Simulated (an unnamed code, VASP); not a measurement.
**TlPd3: VASP beside the unnamed code**

```xyz
4
Lattice="-2.0730 2.0730 3.8235 2.0730 -2.0730 3.8235 2.0730 2.0730 -3.8235" Properties=species:S:1:pos:R:3 pbc="T T T"
Tl    0.0000    0.0000    0.0000
Pd    0.0000    2.0730    1.9117
Pd    2.0730    0.0000    1.9117
Pd    0.0000    0.0000    3.8235
```

Change from the starting cell: zz strain of +2 %.

Alike in both runs: task single point; functional PBEsol; k mesh 12 × 12 × 12; occupations fermi-dirac, width 0.08 eV; no spin polarisation.

|  | VASP | unnamed code |
| --- | --- | --- |
| version | VASP 6.6.1 | unnamed code |
| potentials or method | VASP PAW PBE potentials, release 64 (Tl_d, Pd), cutoff 520 eV | all-electron LAPW, scalar-relativistic |

The unnamed code gave:

- pressure (GPa): -3.2
- traceless stress, the component that is largest in VASP (GPa): -0.31

Q: Estimate VASP's values.

A: Pressure (GPa): -3.2; traceless stress, the component that is largest in VASP (GPa): -0.32.

VASP's potentials were made for PBE, not for PBEsol. The unnamed code ran all-electron here, and VASP with PAW potentials.

Neither program's run includes spin-orbit coupling.

Cost of the runs:

|  | VASP | unnamed code |
| --- | --- | --- |
| wall time | not given | 6.9 min |
| run on | 1 core | 1 thread |
| processor | AMD EPYC 9R45 (Zen 5) | Arm Neoverse V1 |
| launch command | `mpirun -np 1 vasp_std > vasp.out` | `dft run input.yaml --threads 1 --pin off --max-ram 4096MiB --backend cpu --events-out ev --progress --plain --runs-dir out` |

Each run was timed once on a shared host, so it is rough. A run may also have computed things that aren't shown. The unnamed code was a development build. These times show the scale of the cost.
